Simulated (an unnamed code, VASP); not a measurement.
## One calculation of CaO, two programs

INCAR

```
SYSTEM = CaO
PREC = Accurate
ENCUT = 600
EDIFF = 1E-6
ISMEAR = -1
SIGMA = 0.05
LREAL = .False.
LASPH = .True.
NELM = 120
ALGO = Normal
ISIF = 2
LWAVE = .False.
LCHARG = .True.
GGA = PS
LELF = .True.
LVHAR = .True.
NBANDS = 15
GGA_COMPAT = .False.
```

Contents of KPOINTS:

```
Automatic mesh
0
Gamma
  8 8 8
  0 0 0
```

The input POSCAR:

```
CaO
1.0
   -0.0480711139      2.4035556960      2.4035556960
    2.4035556960     -0.0480711139      2.4035556960
    2.3554845821      2.3554845821      0.0000000000
Ca O
1 1
Direct
    0.0000000000      0.0000000000      0.0000000000
    0.5000000000      0.5000000000      0.5000000000
```

input.yaml

```yaml
crystal:
  lattice:
    - [-0.0480711139, 2.403555696, 2.403555696]
    - [2.403555696, -0.0480711139, 2.403555696]
    - [2.3554845821, 2.3554845821, 0.0]
  atoms:
    - { symbol: Ca, position: [0.0, 0.0, 0.0] }
    - { symbol: O, position: [0.5, 0.5, 0.5] }
hamiltonian:
  xc: pbesol
  pseudopotentials: { kind: paw }
kpoints:
  mp_grid: { grid: [8, 8, 8] }
  band_path:
    path:
      - [[0.0, 0.0, 0.0], [-0.37005, -0.37005, -0.7401], [-0.49, -0.2501, -0.7401], [-0.5, 0.0, -0.5], [-0.25, 0.25, -0.5], [0.0, 0.0, -0.5], [0.37005, 0.37005, -0.2599], [0.5, 0.5, 0.0], [0.0, 0.0, 0.0], [-0.38005, 0.38005, 0.0], [0.0, 0.5, 0.0], [-0.25, 0.25, -0.5]]
      - [[-0.51, 0.2501, -0.2599], [-0.38005, 0.38005, 0.0]]
      - [[0.38005, 0.61995, 0.0], [0.5, 0.5, 0.0]]
    npoints: 14
scf:
  occupations: { method: fermi_dirac, width: 0.05 }
  n_extra_bands: 6
output:
  forces: true
  stress: true
  eigenvalues: true
  fatbands: true
  write_density: true
  write_potential: true
  elf: true
  volumetric_format: npy
```

Alike in both runs: functional PBEsol; k mesh 8 × 8 × 8; occupations fermi-dirac, width 0.05 eV; no spin polarisation.

|  | VASP | unnamed code |
| --- | --- | --- |
| version | VASP 6.6.1 | unnamed code |
| potentials or method | VASP PAW PBE potentials, release 64 (Ca_sv, O) | unnamed-code PAW |
| plane-wave cutoff (eV) | 600 | 420 |
| valence electrons in the cell | 16 | 16 |
| task | single point | band structure |

The unnamed code gave:

* gap on the k mesh at the Fermi level (eV): 3.48
* least direct gap on the mesh (eV): 3.83
* pressure (GPa): -2.7
* traceless stress, the component that is largest in VASP (GPa): 3.08

Which values does VASP return?

gap on the k mesh at the Fermi level (eV): 3.45; least direct gap on the mesh (eV): 3.81; pressure (GPa): -2.3; traceless stress, the component that is largest in VASP (GPa): 3.06.

VASP's potentials were made for PBE, not for PBEsol. The functional is the same, so the differences come from potentials, cutoffs and numerics.

How long it took:

|  | VASP | unnamed code |
| --- | --- | --- |
| wall time | not given | 3.6 s |
| run on | 1 core | 1 thread |
| processor | Intel Xeon 8259CL | Intel Xeon at 2.3 GHz |
| launch command | `mpirun -np 1 vasp_std > vasp.out` | `dft run input.yaml --threads 1 --pin off --max-ram 3584MiB --backend cpu --events-out ev --progress --plain --runs-dir out` |

Each run was timed once on a shared host, so it is rough. A run may also have computed things that aren't shown. The unnamed code was a development build.
